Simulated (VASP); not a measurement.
# AlNi (Pm-3m) in VASP: single point with PBEsol

Aim: the single point of AlNi with PBEsol.

All numbers are computed with VASP 6.6.1; they aren't measurements. Logs are shortened: lines on timing, memory, paths and dates and some standing lists are left out, and cuts for length are marked.

**1. The cell of the first run**

It takes space group Pm-3m (No. 221, cubic). Conventional cell: a = 2.862 Å, b = 2.862 Å, c = 2.862 Å, α = 90.00°, β = 90.00°, γ = 90.00°. Al (site symmetry m-3m) has 8 Ni at 2.48 Å and 6 Al at 2.86 Å within 3.3 Å. Within 3.3 Å of Ni (site symmetry m-3m) lie 8 Al at 2.48 Å and 6 Ni at 2.86 Å.

**2. Single point, PBEsol**

The input, INCAR:

```
SYSTEM = AlNi
PREC     = Accurate       ! precision mode
ENCUT    = 600            ! plane-wave cutoff, eV
EDIFF    = 1E-6           ! SCF threshold, eV
ISMEAR   = 0              ! smearing method
SIGMA    = 0.1            ! smearing width, eV
LREAL    = .False.        ! projectors in reciprocal space
LASPH    = .True.         ! aspherical terms in the spheres
NELM     = 120            ! most SCF steps
ALGO     = Normal         ! electronic algorithm
ISIF     = 2              ! what is computed and relaxed
LWAVE    = .False.        ! write WAVECAR
LCHARG   = .False.        ! write CHGCAR
GGA      = PS             ! functional
NBANDS   = 14             ! bands
GGA_COMPAT= .False.
```

The input, KPOINTS:

```
Automatic mesh
0
Gamma
  14 14 14
  0 0 0
```

The input, POSCAR:

```
AlNi
1.0
    2.8620207203      0.0000000000      0.0000000000
    0.0000000000      2.8620207203      0.0000000000
    0.0000000000      0.0000000000      2.8620207203
Al Ni
1 1
Direct
    0.5000000000      0.5000000000      0.5000000000
    0.0000000000      0.0000000000      0.0000000000
```

Potentials or basis: VASP PAW PBE potentials, release 64 (Al, Ni).

Run with:

```sh
> cat potpaw_PBE.64/Al/POTCAR potpaw_PBE.64/Ni/POTCAR > POTCAR
> mpirun -np 1 vasp_std > vasp.out
```

OUTCAR:

```text
SYSTEM = AlNi
   PREC = Accurate
   ENCUT = 600
   EDIFF = 1E-6
   ISMEAR = 0
   LREAL = .False.
   LASPH = .True.
   NELM = 120
   ISIF = 2
   GGA = PS

 ion  position               nearest neighbor table
   1  0.500  0.500  0.500-   2 2.48   2 2.48   2 2.48   2 2.48   2 2.48   2 2.48   2 2.48   2 2.48

   2  0.000  0.000  0.000-   1 2.48   1 2.48   1 2.48   1 2.48   1 2.48   1 2.48   1 2.48   1 2.48

  LATTYP: Found a simple cubic cell.
 ALAT       =     2.8620207203

  Lattice vectors:

 A1 = (   2.8620207203,   0.0000000000,   0.0000000000)
 A2 = (   0.0000000000,   2.8620207203,   0.0000000000)
 A3 = (   0.0000000000,   0.0000000000,   2.8620207203)

Analysis of symmetry for initial positions (statically):
=====================================================================
 Subroutine PRICEL returns:
 Original cell was already a primitive cell.

 Routine SETGRP: Setting up the symmetry group for a
 simple cubic supercell.

 Subroutine GETGRP returns: Found 48 space group operations
 (whereof 48 operations were pure point group operations)
 out of a pool of 48 trial point group operations.

The static configuration has the point symmetry O_h .

Analysis of symmetry for dynamics (positions and initial velocities):
=====================================================================
 Subroutine PRICEL returns:
 Original cell was already a primitive cell.

 Routine SETGRP: Setting up the symmetry group for a
 simple cubic supercell.

 Subroutine GETGRP returns: Found 48 space group operations
 (whereof 48 operations were pure point group operations)
 out of a pool of 48 trial point group operations.

The dynamic configuration has the point symmetry O_h .

 Subroutine INISYM returns: Found 48 space group operations
 (whereof 48 operations are pure point group operations),
 and found     1 'primitive' translations

----------------------------------------------------------------------------------------

                                     Primitive cell

  volume of cell :      23.4433

  direct lattice vectors                    reciprocal lattice vectors
     2.862020720  0.000000000  0.000000000     0.349403480  0.000000000  0.000000000
     0.000000000  2.862020720  0.000000000     0.000000000  0.349403480  0.000000000
     0.000000000  0.000000000  2.862020720     0.000000000  0.000000000  0.349403480

  length of vectors
     2.862020720  2.862020720  2.862020720     0.349403480  0.349403480  0.349403480

  position of ions in fractional coordinates (direct lattice)
     0.500000000  0.500000000  0.500000000
     0.000000000  0.000000000  0.000000000

  ion indices of the primitive-cell ions
   primitive index   ion index
                 1           1
                 2           2

----------------------------------------------------------------------------------------

 KPOINTS: Automatic mesh

Automatic generation of k-mesh.
 Grid dimensions read from file:
 generate k-points for:   14   14   14

 Generating k-lattice:

  Cartesian coordinates                     Fractional coordinates (reciprocal lattice)
     0.024957391  0.000000000  0.000000000     0.071428571  0.000000000  0.000000000
     0.000000000  0.024957391  0.000000000     0.000000000  0.071428571  0.000000000
     0.000000000  0.000000000  0.024957391     0.000000000  0.000000000  0.071428571

  Length of vectors
     0.024957391  0.024957391  0.024957391

  Shift w.r.t. Gamma in fractional coordinates (k-lattice)
     0.000000000  0.000000000  0.000000000

 Subroutine IBZKPT returns following result:
 ===========================================

 Found    120 irreducible k-points:

 Following reciprocal coordinates:
            Coordinates               Weight
  0.000000  0.000000  0.000000      1.000000
  0.071429  0.000000  0.000000      6.000000
  0.142857  0.000000  0.000000      6.000000
  0.214286  0.000000  0.000000      6.000000
  0.285714  0.000000  0.000000      6.000000
  0.357143  0.000000  0.000000      6.000000
[... 16 lines left out ...]
  0.285714  0.214286  0.000000     24.000000
  0.357143  0.214286  0.000000     24.000000
 [... further k-points ...]
   k-points           NKPTS =    120   k-points in BZ     NKDIM =    120   number of bands    NBANDS=     14
   number of dos      NEDOS =    301   number of ions     NIONS =      2
   total plane-waves  NPLWV =  13824
   dimension x,y,z NGX =    24 NGY =   24 NGZ =   24
   dimension x,y,z NGXF=    48 NGYF=   48 NGZF=   48
   ions per type =               1   1
   NGX,Y,Z   is equivalent  to a cutoff of  13.94, 13.94, 13.94 a.u.
   NGXF,Y,Z  is equivalent  to a cutoff of  27.88, 27.88, 27.88 a.u.
 SYSTEM =  AlNi
   PREC   = accura    normal or accurate (medium, high low for compatibility)
   ISTART =      0    job   : 0-new  1-cont  2-samecut
   ICHARG =      2    charge: 1-file 2-atom 10-const
   ISPIN  =      1    spin polarized calculation?
   LNONCOLLINEAR =      F non collinear calculations
   LSORBIT =      F    spin-orbit coupling
   LASPH  =      T    aspherical Exc in radial PAW
   ENCUT  =  600.0 eV  44.10 Ry    6.64 a.u.   5.72  5.72  5.72*2*pi/ulx,y,z
   NELM   =    120;   NELMIN=  2; NELMDL= -5     # of ELM steps
   EDIFF  = 0.1E-05   stopping-criterion for ELM
   LREAL  =      F    real-space projection
   EDIFFG = 0.1E-04   stopping-criterion for IOM
   NSW    =      0    number of steps for IOM
   IBRION =     -1    ionic relax: 0-MD 1-quasi-New 2-CG
   NFREE  =      0    steps in history (QN), initial steepest desc. (CG)
   ISIF   =      2    stress and relaxation
   ISYM   =      2    0-nonsym 1-usesym 2-fastsym
   POTIM  = 0.5000    time-step for ionic-motion
   TEBEG  =    0.0;   TEEND  =   0.0 temperature during run
   PSTRESS=    0.0 pullay stress
   NELECT =      13.0000    total number of electrons
   NUPDOWN=      -1.0000    fix difference up-down
   EMIN   =  10.00;   EMAX   =-10.00  energy-range for DOS
   EFERMI =   0.00;   METHOD = LEGACY
   ISMEAR =     0;   SIGMA  =   0.10  broadening in eV -4-tet -1-fermi 0-gaus
   EFERMI_NEDOS =   21; number of points for ismear=-14 and -15
   IALGO  =     38    algorithm
   IMIX   =      4    mixing-type and parameters
     AMIX     =   0.40;   BMIX     =  1.00
     AMIX_MAG =   1.60;   BMIX_MAG =  1.00
  volume/ion in A,a.u.               =      11.72        79.10
  Fermi-wavevector in a.u.,A,eV,Ry     =   1.344982  2.541648 24.612625  1.808977
  Thomas-Fermi vector in A             =   2.472932
   LORBIT       =      0    0 simple, 1 ext, 2 COOP (PROOUT), +10 PAW based schemes
   GGA     = PS    functional components
   LHFCALC =     F    Hartree Fock is set to
   AEXX    =    0.0000 exact exchange contribution
   IVDW    =     0    specifies the selected vdW correction
   LEPSILON=     F    determine dielectric tensor
   LRPA    =     F    only Hartree local field effects (RPA)
 non-spin polarized calculation
 Gauss-broadening in eV      SIGMA  =   0.10
  energy-cutoff  :      600.00
  volume of cell :       23.44
 maximum number of plane-waves:       804
 NGX is ok and might be reduce to    24

 number of electron      13.0000011 magnetization

 Free energy of the ion-electron system (eV)
  ---------------------------------------------------
  ext. energy  EPLUGINS =         0.00000000
  ---------------------------------------------------
  free energy    TOTEN  =       -11.58699278 eV

  energy without entropy =      -11.58194456  energy(sigma->0) =      -11.58446867

 E-fermi :  10.1321     XC(G=0): -12.2626

 val. band max:       10.1240817890   @ k =   0.3571   0.2143   0.0714
 cond. band min:      10.1322610325   @ k =   0.3571   0.1429   0.1429
 fundamental gap:      0.0081792434
 Fermi energy:        10.1321151654

 k-point     1 :       0.0000    0.0000    0.0000
  band No.  band energies     occupation
      1      -1.1164      2.00000
      2       6.8275      2.00000
      3       6.8275      2.00000
      4       8.5773      2.00000
      5       8.5773      2.00000
      6       8.5773      2.00000
      7      15.7414      0.00000
      8      15.7414      0.00000
      9      15.7414      0.00000
     10      18.3708      0.00000
     11      18.3708      0.00000
     12      24.2465      0.00000
     13      31.2916      0.00000
     14      31.2916      0.00000

 k-point     2 :       0.0714    0.0000    0.0000
  band No.  band energies     occupation
      1      -1.0211      2.00000
      2       6.8210      2.00000
      3       6.8503      2.00000
      4       8.5352      2.00000
      5       8.5352      2.00000
      6       8.5817      2.00000
      7      14.7526      0.00000
      8      15.8673      0.00000
      9      15.8673      0.00000
     10      18.3750      0.00000
     11      19.2673      0.00000
     12      24.5754      0.00000
     13      30.2211      0.00000
     14      30.2211      0.00000

 k-point     3 :       0.1429    0.0000    0.0000
  band No.  band energies     occupation
      1      -0.7364      2.00000
      2       6.7774      2.00000
      3       6.9148      2.00000
      4       8.4217      2.00000
      5       8.4217      2.00000
      6       8.5944      2.00000
      7      13.1392      0.00000
      8      16.2332      0.00000
      9      16.2332      0.00000
     10      18.3872      0.00000
     11      20.5580      0.00000
     12      25.6222      0.00000
     13      28.4742      0.00000
     14      28.4742      0.00000
[... 324 lines left out ...]
 k-point    23 :       0.2857    0.2143    0.0000
  band No.  band energies     occupation
      1       1.1819      2.00000
      2       6.5063      2.00000
      3       7.0495      2.00000
      4       7.8216      2.00000
      5       8.1577      2.00000
      6       8.3595      2.00000
      7      10.8783      0.00000
      8      13.3348      0.00000
      9      18.5591      0.00000
     10      19.1431      0.00000
     11      21.8978      0.00000
     12      25.6445      0.00000
     13      26.1803      0.00000
     14      27.7166      0.00000

 k-point    24 :       0.3571    0.2143    0.0000
  band No.  band energies     occupation
      1       1.9593      2.00000
      2       5.8340      2.00000
      3       7.2236      2.00000
      4       7.7755      2.00000
      5       8.0334      2.00000
      6       8.3800      2.00000
      7      10.0596      1.69500
      8      13.9713      0.00000
      9      18.0731      0.00000
     10      19.4337      0.00000
     11      21.8679      0.00000
     12      24.1730      0.00000
     13      26.4432      0.00000
     14      27.9702      0.00000

 [... further k-points ...]

------------------------ aborting loop because EDIFF is reached ----------------------------------------

  FORCE on cell =-STRESS in cart. coord.  units (eV):
  Direction    XX          YY          ZZ          XY          YZ          ZX
  --------------------------------------------------------------------------------------
  -------------------------------------------------------------------------------------
  Total        0.0314322      0.0314322      0.0314322      0.0000000      0.0000000     -0.0000000
  in kB        2.1481621      2.1481621      2.1481621      0.0000000      0.0000000     -0.0000000
  external PRESSURE =       2.1481621 kB  Pullay stress =       0.0000000 kB

 VOLUME and BASIS-vectors are now :
 -----------------------------------------------------------------------------
  energy-cutoff  :      600.00
  volume of cell :       23.44
      direct lattice vectors                 reciprocal lattice vectors
     2.862020720  0.000000000  0.000000000     0.349403480  0.000000000  0.000000000
     0.000000000  2.862020720  0.000000000     0.000000000  0.349403480  0.000000000
     0.000000000  0.000000000  2.862020720     0.000000000  0.000000000  0.349403480

 POSITION                                       TOTAL-FORCE (eV/Angst)
 -----------------------------------------------------------------------------------
      1.43101      1.43101      1.43101         0.000000      0.000000      0.000000
      0.00000      0.00000      0.00000         0.000000      0.000000      0.000000
 -----------------------------------------------------------------------------------
    total drift:                                0.000000      0.000000      0.000000

  FREE ENERGIE OF THE ION-ELECTRON SYSTEM (eV)
  ---------------------------------------------------
  free  energy   TOTEN  =       -11.5869927787 eV

  energy  without entropy=      -11.5819445581  energy(sigma->0) =      -11.58446867
```

It took 26 s on 1 thread of Intel Xeon (Emerald Rapids), shared host; peak memory 0.18 GiB.

What came out:

```
Free energy            : -11.5870 eV
Pressure               : 0.2 GPa
Band gap on the k mesh : zero (an odd number of electrons rules out a gap without spin polarisation)
```

Caveat: the PAW data sets were made with another functional, which shifts forces and pressure a little. Spin polarisation is off, so any magnetic state and its effect on volume and gap are missing.
